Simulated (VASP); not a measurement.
# BN (P6_3mc) in VASP: single point with r2SCAN

Aim: the single point of BN with r2SCAN.

All numbers are computed with VASP 6.6.1; they aren't measurements. Logs are shortened: lines on timing, memory, paths and dates and some standing lists are left out, and cuts for length are marked.

## Step 1: The cell of the first run

Symmetry: P6_3mc, No. 186, hexagonal system. Conventional cell: a = 2.544 Å, b = 2.544 Å, c = 4.208 Å, α = 90.00°, β = 90.00°, γ = 120.00°. B (site symmetry 3m) has 4 N at 1.56 to 1.58 Å within 2.1 Å. N (site symmetry 3m) has 4 B at 1.56 to 1.58 Å within 2.1 Å.

## Step 2: Single point, r2SCAN

POSCAR

```
BN
1.0
   -2.5439665234      0.0000000000      0.0000000000
    0.0000000000      4.4062792713      0.0000000000
    1.2719832617     -2.2031396356     -4.2077449346
B N
4 4
Direct
    0.0001002045      0.6667668712      0.0002004091
    0.5001002045      0.1667668712      0.0002004091
    0.7501002045      0.0834335379      0.5002004091
    0.2501002045      0.5834335379      0.5002004091
    0.1873997955      0.8540664621      0.3747995909
    0.6873997955      0.3540664621      0.3747995909
    0.9373997955      0.2707331288      0.8747995909
    0.4373997955      0.7707331288      0.8747995909
```

INCAR.step1

```
SYSTEM = BN
  PREC = Accurate
  ENCUT = 520
  ISMEAR = 0
  SIGMA = 0.05
  LREAL = .FALSE.
  LASPH = .TRUE.
  NELM = 100
  NBANDS = 26
  GGA = PE
  ALGO = Normal
  EDIFF = 1E-4
  LWAVE = .TRUE.
  LCHARG = .FALSE.
```

INCAR.step2

```
SYSTEM = BN
  PREC = Accurate
  ENCUT = 520
  EDIFF = 1E-6
  ISMEAR = 0
  SIGMA = 0.05
  LREAL = .FALSE.
  LASPH = .TRUE.
  NELM = 100
  ALGO = Normal
  ISIF = 2
  LWAVE = .FALSE.
  LCHARG = .FALSE.
  METAGGA = R2SCAN
  LMIXTAU = .TRUE.
  NBANDS = 26
  ISTART = 1
```

KPOINTS

```
regular mesh
0
G
  10 10 10
  0 0 0
```

Potentials or basis: VASP PAW PBE potentials, release 64 (B, N).

The run is started by

```console
$ cat potpaw_PBE.64/B/POTCAR potpaw_PBE.64/N/POTCAR > POTCAR
$ cp INCAR.step1 INCAR
$ mpirun -np 1 vasp_std > vasp.out
$ cp INCAR.step2 INCAR
$ mpirun -np 1 vasp_std > vasp.out
```

OUTCAR:

```text
SYSTEM = BN
   PREC = Accurate
   ENCUT = 520
   EDIFF = 1E-6
   ISMEAR = 0
   LREAL = .FALSE.
   LASPH = .TRUE.
   NELM = 100
   ISIF = 2
   METAGGA = R2SCAN
   ISTART = 1

 ion  position               nearest neighbor table
   1  0.000  0.667  0.000-   8 1.56   7 1.56   8 1.56   5 1.58
   2  0.500  0.167  0.000-   7 1.56   8 1.56   7 1.56   6 1.58
   3  0.750  0.083  0.500-   6 1.56   5 1.56   5 1.56   7 1.58
   4  0.250  0.583  0.500-   5 1.56   6 1.56   6 1.56   8 1.58
   5  0.187  0.854  0.375-   4 1.56   3 1.56   3 1.56   1 1.58
   6  0.687  0.354  0.375-   3 1.56   4 1.56   4 1.56   2 1.58
   7  0.937  0.271  0.875-   2 1.56   1 1.56   2 1.56   3 1.58
   8  0.437  0.771  0.875-   1 1.56   2 1.56   1 1.56   4 1.58

  LATTYP: Found a body centered orthorhombic cell.
 ALAT       =     2.5439665234
 B/A-ratio  =     1.7320508076
 C/A-ratio  =     3.3080191079

  Lattice vectors:

 A1 = (  -1.2719832617,   2.2031396356,   4.2077449346)
 A2 = (   1.2719832617,  -2.2031396357,   4.2077449346)
 A3 = (   1.2719832617,   2.2031396357,  -4.2077449346)

Analysis of symmetry for initial positions (statically):
=====================================================================
 Subroutine PRICEL returns following result:

  LATTYP: Found a hexagonal cell.
 ALAT       =     2.5439665234
 C/A-ratio  =     1.6540095539

  Lattice vectors:

 A1 = (   2.5439665234,  -0.0000000000,   0.0000000000)
 A2 = (  -1.2719832617,  -2.2031396356,   0.0000000000)
 A3 = (   0.0000000000,   0.0000000001,  -4.2077449346)

   2 primitive cells build up your supercell.

 Routine SETGRP: Setting up the symmetry group for a
 body centered orthorhombic supercell.

 Subroutine GETGRP returns: Found  4 space group operations
 (whereof  2 operations were pure point group operations)
 out of a pool of  8 trial point group operations.

The static configuration has the point symmetry C_1h.
 The point group associated with its full space group is C_2v.

Analysis of symmetry for dynamics (positions and initial velocities):
=====================================================================
 Subroutine PRICEL returns following result:

  LATTYP: Found a hexagonal cell.
 ALAT       =     2.5439665234
 C/A-ratio  =     1.6540095539

  Lattice vectors:

 A1 = (   2.5439665234,  -0.0000000000,   0.0000000000)
 A2 = (  -1.2719832617,  -2.2031396356,   0.0000000000)
 A3 = (   0.0000000000,   0.0000000001,  -4.2077449346)

   2 primitive cells build up your supercell.

 Routine SETGRP: Setting up the symmetry group for a
 body centered orthorhombic supercell.

 Subroutine GETGRP returns: Found  4 space group operations
 (whereof  2 operations were pure point group operations)
 out of a pool of  8 trial point group operations.

The dynamic configuration has the point symmetry C_1h.
 The point group associated with its full space group is C_2v.

 Subroutine INISYM returns: Found  4 space group operations
 (whereof  2 operations are pure point group operations),
 and found     2 'primitive' translations

----------------------------------------------------------------------------------------

                                     Primitive cell

  volume of cell :      23.5832

  direct lattice vectors                    reciprocal lattice vectors
     2.543966523 -0.000000000  0.000000000     0.393086934 -0.226948847 -0.000000000
    -1.271983262 -2.203139636  0.000000000    -0.000000000 -0.453897694 -0.000000000
     0.000000000  0.000000000 -4.207744935     0.000000000  0.000000000 -0.237656991

  length of vectors
     2.543966523  2.543966523  4.207744935     0.453897694  0.453897694  0.237656991

  position of ions in fractional coordinates (direct lattice)
     0.333333333  0.666666667  0.000200409
     0.666666667  0.333333333  0.500200409
     0.333333333  0.666666667  0.374799591
     0.666666667  0.333333333  0.874799591

  ion indices of the primitive-cell ions
   primitive index   ion index
                 1           1
                 2           4
                 3           5
                 4           7

----------------------------------------------------------------------------------------

 KPOINTS: regular mesh

Automatic generation of k-mesh.
 Grid dimensions read from file:
 generate k-points for:   10   10   10

 Generating k-lattice:

  Cartesian coordinates                     Fractional coordinates (reciprocal lattice)
    -0.039308693  0.000000000 -0.011882850     0.100000000  0.000000000  0.000000000
     0.000000000  0.022694885 -0.011882850     0.000000000  0.100000000  0.000000000
     0.000000000  0.000000000 -0.023765699     0.000000000  0.000000000  0.100000000

  Length of vectors
     0.041065502  0.025617570  0.023765699

  Shift w.r.t. Gamma in fractional coordinates (k-lattice)
     0.000000000  0.000000000  0.000000000

 Subroutine IBZKPT returns following result:
 ===========================================

 Found    171 irreducible k-points:

 Following reciprocal coordinates:
            Coordinates               Weight
  0.000000  0.000000  0.000000      1.000000
  0.100000  0.000000 -0.000000      4.000000
  0.200000  0.000000 -0.000000      4.000000
  0.300000  0.000000  0.000000      4.000000
  0.400000  0.000000 -0.000000      4.000000
  0.500000  0.000000  0.000000      2.000000
[... 16 lines left out ...]
 -0.400000  0.200000  0.000000      8.000000
 -0.300000  0.200000 -0.000000      8.000000
 [... further k-points ...]
   k-points           NKPTS =    171   k-points in BZ     NKDIM =    171   number of bands    NBANDS=     26
   number of dos      NEDOS =    301   number of ions     NIONS =      8
   total plane-waves  NPLWV =  28800
   dimension x,y,z NGX =    20 NGY =   36 NGZ =   40
   dimension x,y,z NGXF=    40 NGYF=   72 NGZF=   80
   ions per type =               4   4
   NGX,Y,Z   is equivalent  to a cutoff of  13.07, 13.58, 13.52 a.u.
   NGXF,Y,Z  is equivalent  to a cutoff of  26.14, 27.17, 27.05 a.u.
 SYSTEM =  BN
   PREC   = accura    normal or accurate (medium, high low for compatibility)
   ISTART =      1    job   : 0-new  1-cont  2-samecut
   ICHARG =      0    charge: 1-file 2-atom 10-const
   ISPIN  =      1    spin polarized calculation?
   LNONCOLLINEAR =      F non collinear calculations
   LSORBIT =      F    spin-orbit coupling
   LASPH  =      T    aspherical Exc in radial PAW
   ENCUT  =  520.0 eV  38.22 Ry    6.18 a.u.   4.73  8.19  9.14*2*pi/ulx,y,z
   NELM   =    100;   NELMIN=  2; NELMDL=  0     # of ELM steps
   EDIFF  = 0.1E-05   stopping-criterion for ELM
   LREAL  =      F    real-space projection
   EDIFFG = 0.1E-04   stopping-criterion for IOM
   NSW    =      0    number of steps for IOM
   IBRION =     -1    ionic relax: 0-MD 1-quasi-New 2-CG
   NFREE  =      0    steps in history (QN), initial steepest desc. (CG)
   ISIF   =      2    stress and relaxation
   ISYM   =      2    0-nonsym 1-usesym 2-fastsym
   POTIM  = 0.5000    time-step for ionic-motion
   TEBEG  =    0.0;   TEEND  =   0.0 temperature during run
   PSTRESS=    0.0 pullay stress
   NELECT =      32.0000    total number of electrons
   NUPDOWN=      -1.0000    fix difference up-down
   EMIN   =  10.00;   EMAX   =-10.00  energy-range for DOS
   EFERMI =   0.00;   METHOD = LEGACY
   ISMEAR =     0;   SIGMA  =   0.05  broadening in eV -4-tet -1-fermi 0-gaus
   EFERMI_NEDOS =   21; number of points for ismear=-14 and -15
   IALGO  =     38    algorithm
   IMIX   =      4    mixing-type and parameters
     AMIX     =   0.40;   BMIX     =  1.00
     AMIX_MAG =   1.60;   BMIX_MAG =  1.00
  volume/ion in A,a.u.               =       5.90        39.79
  Fermi-wavevector in a.u.,A,eV,Ry     =   1.438513  2.718396 28.154815  2.069321
  Thomas-Fermi vector in A             =   2.557472
   LORBIT       =      0    0 simple, 1 ext, 2 COOP (PROOUT), +10 PAW based schemes
   METAGGA = R2SCAN    functional components
   LHFCALC =     F    Hartree Fock is set to
   AEXX    =    0.0000 exact exchange contribution
   IVDW    =     0    specifies the selected vdW correction
   LEPSILON=     F    determine dielectric tensor
   LRPA    =     F    only Hartree local field effects (RPA)
 non-spin polarized calculation
 Gauss-broadening in eV      SIGMA  =   0.05
  energy-cutoff  :      520.00
  volume of cell :       47.17
 maximum number of plane-waves:      1304
   NGX =  9   NGY = 17   NGZ = 19

 number of electron      32.0000004 magnetization

 Free energy of the ion-electron system (eV)
  ---------------------------------------------------
  ext. energy  EPLUGINS =         0.00000000
  ---------------------------------------------------
  free energy    TOTEN  =       -76.53241227 eV

  energy without entropy =      -76.53241227  energy(sigma->0) =      -76.53241227

 E-fermi :   7.7248     XC(G=0): -13.6454

 val. band max:        7.4267575873   @ k =   0.0000   0.0000   0.0000
 cond. band min:      13.2689965783   @ k =   0.3000   0.0000   0.3000
 fundamental gap:      5.8422389910
 Fermi energy:         7.7248476471

 k-point     1 :       0.0000    0.0000    0.0000
  band No.  band energies     occupation
      1     -14.0657      2.00000
      2      -9.8248      2.00000
      3      -9.1083      2.00000
      4      -9.1083      2.00000
      5      -3.9044      2.00000
      6      -3.0013      2.00000
[... 18 lines left out ...]
     25      18.9792      0.00000
     26      20.1946      0.00000

 k-point     2 :       0.1000    0.0000   -0.0000
  band No.  band energies     occupation
      1     -13.8809      2.00000
      2      -9.7523      2.00000
      3      -9.1215      2.00000
      4      -8.9020      2.00000
      5      -3.6524      2.00000
      6      -2.9684      2.00000
[... 18 lines left out ...]
     25      19.5616      0.00000
     26      20.1981      0.00000

 k-point     3 :       0.2000    0.0000   -0.0000
  band No.  band energies     occupation
      1     -13.3340      2.00000
      2      -9.5313      2.00000
      3      -8.9379      2.00000
      4      -8.5979      2.00000
      5      -2.9367      2.00000
      6      -2.5675      2.00000
[... 18 lines left out ...]
     25      20.4680      0.00000
     26      20.4716      0.00000

 k-point     4 :       0.3000    0.0000    0.0000
  band No.  band energies     occupation
      1     -12.4511      2.00000
      2      -9.1716      2.00000
      3      -8.6329      2.00000
      4      -8.4624      2.00000
      5      -1.9152      2.00000
      6      -1.8108      2.00000
[... 18 lines left out ...]
     25      21.2090      0.00000
     26      21.2857      0.00000
[... 496 lines left out ...]
      1     -10.0752      2.00000
      2      -9.6650      2.00000
      3      -8.7375      2.00000
      4      -8.2823      2.00000
      5      -2.5067      2.00000
      6      -2.2785      2.00000
[... 18 lines left out ...]
     25      20.8373      0.00000
     26      21.9180      0.00000

 k-point    23 :      -0.4000    0.2000    0.0000
  band No.  band energies     occupation
      1     -11.2725      2.00000
      2      -8.9379      2.00000
      3      -8.5979      2.00000
      4      -8.3635      2.00000
      5      -2.5675      2.00000
      6      -2.0777      2.00000
[... 18 lines left out ...]
     25      21.2512      0.00000
     26      21.2924      0.00000

 k-point    24 :      -0.3000    0.2000   -0.0000
  band No.  band energies     occupation
      1     -12.3595      2.00000
      2      -9.0054      2.00000
      3      -8.7489      2.00000
      4      -8.7263      2.00000
      5      -2.1805      2.00000
      6      -1.9686      2.00000
[... 18 lines left out ...]
     25      20.6693      0.00000
     26      21.8553      0.00000

 [... further k-points ...]

------------------------ aborting loop because EDIFF is reached ----------------------------------------

  FORCE on cell =-STRESS in cart. coord.  units (eV):
  Direction    XX          YY          ZZ          XY          YZ          ZX
  --------------------------------------------------------------------------------------
  -------------------------------------------------------------------------------------
  Total        0.3288546      0.3290139      0.3283904      0.0000000     -0.0000000      0.0000000
  in kB       11.1707319     11.1761463     11.1549636      0.0000000     -0.0000000      0.0000000
  external PRESSURE =      11.1672806 kB  Pullay stress =       0.0000000 kB

 VOLUME and BASIS-vectors are now :
 -----------------------------------------------------------------------------
  energy-cutoff  :      520.00
  volume of cell :       47.17
      direct lattice vectors                 reciprocal lattice vectors
    -2.543966523  0.000000000  0.000000000    -0.393086934  0.000000000 -0.118828495
     0.000000000  4.406279271  0.000000000     0.000000000  0.226948847 -0.118828495
     1.271983262 -2.203139636 -4.207744935     0.000000000  0.000000000 -0.237656991

 POSITION                                       TOTAL-FORCE (eV/Angst)
 -----------------------------------------------------------------------------------
      0.00000      2.93752     -0.00084         0.000000      0.000028     -0.003031
     -1.27198      0.73438     -0.00084         0.000000      0.000028     -0.003031
     -1.27198     -0.73438     -2.10472         0.000000     -0.000028     -0.003031
      0.00000      1.46876     -2.10472         0.000000     -0.000028     -0.003031
     -0.00000      2.93752     -1.57706        -0.000000      0.000035      0.003031
     -1.27198      0.73438     -1.57706        -0.000000      0.000035      0.003031
     -1.27198     -0.73438     -3.68093        -0.000000     -0.000035      0.003031
     -0.00000      1.46876     -3.68093        -0.000000     -0.000035      0.003031
 -----------------------------------------------------------------------------------
    total drift:                               -0.000049     -0.000049     -0.000525

  FREE ENERGIE OF THE ION-ELECTRON SYSTEM (eV)
  ---------------------------------------------------
  free  energy   TOTEN  =       -76.5324122690 eV

  energy  without entropy=      -76.5324122690  energy(sigma->0) =      -76.53241227
```

Run time: 7.2 min. Hardware: 1 thread of AMD EPYC 9R45 (Zen 5), shared host; peak memory 0.25 GiB.

Results:

- Free energy: -76.5324 eV
- Pressure: 1.1 GPa
- Largest force: 0.003 eV/Å
- Band gap on the k mesh: 5.84 eV

Forces on the atoms (eV/Å):
```
B    0.000  0.000 -0.003
B    0.000  0.000 -0.003
B    0.000  0.000 -0.003
B    0.000  0.000 -0.003
N    0.000  0.000  0.003
N    0.000  0.000  0.003
N    0.000  0.000  0.003
N    0.000  0.000  0.003
```

Caveat: the PAW data sets were made with another functional, which shifts forces and pressure a little. A k mesh can miss the band edges.
